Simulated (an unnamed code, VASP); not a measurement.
Two plane-wave programs on Ca2C

```xyz
3
Lattice="0.0000 3.1286 3.1912 3.1286 0.0000 3.1912 3.1286 3.1286 0.0000" Properties=species:S:1:pos:R:3 pbc="T T T"
C     0.0000    0.0000    0.0000
Ca    1.5643    1.5643    1.5956
Ca    4.6929    4.6929    4.7867
```

Change from the starting cell: uniaxial_z strain +2.0%.

Alike in both runs: task single point; functional PBE; k mesh 8 × 8 × 8; occupations fermi-dirac, width 0.02 eV; no spin polarisation.

```csv
,VASP,unnamed code
version,VASP 6.6.1,unnamed code
potentials or method,"VASP PAW PBE potentials, release 64 (C, Ca_sv)","plane waves, PAW"
plane-wave cutoff (eV),520,420
valence electrons in the cell,24,24
```

The unnamed code gave:

* pressure (GPa): -0.4
* traceless stress, the component that is largest in VASP (GPa): -1.84

Task: What did VASP give for the same quantities?

Result: Pressure (GPa): -0.2; traceless stress, the component that is largest in VASP (GPa): -1.83.

With one functional, cell and mesh, what is left measures potentials, basis and numerics.

How long it took:

|  | VASP | unnamed code |
| --- | --- | --- |
| wall time | not given | 2.3 s |
| run on | 1 core | 2 threads |
| processor | AMD EPYC 7R43 (Zen 3) | Arm Neoverse V1 |
| launch command | `mpirun -np 1 vasp_std > vasp.out` | `dft run input.yaml --threads 2 --pin off --max-ram 2211MiB --backend cpu --events-out ev --progress --plain --runs-dir out` |

Each run was timed once on a shared host, so it is rough. A run may also have computed things that aren't shown. The unnamed code was a development build.
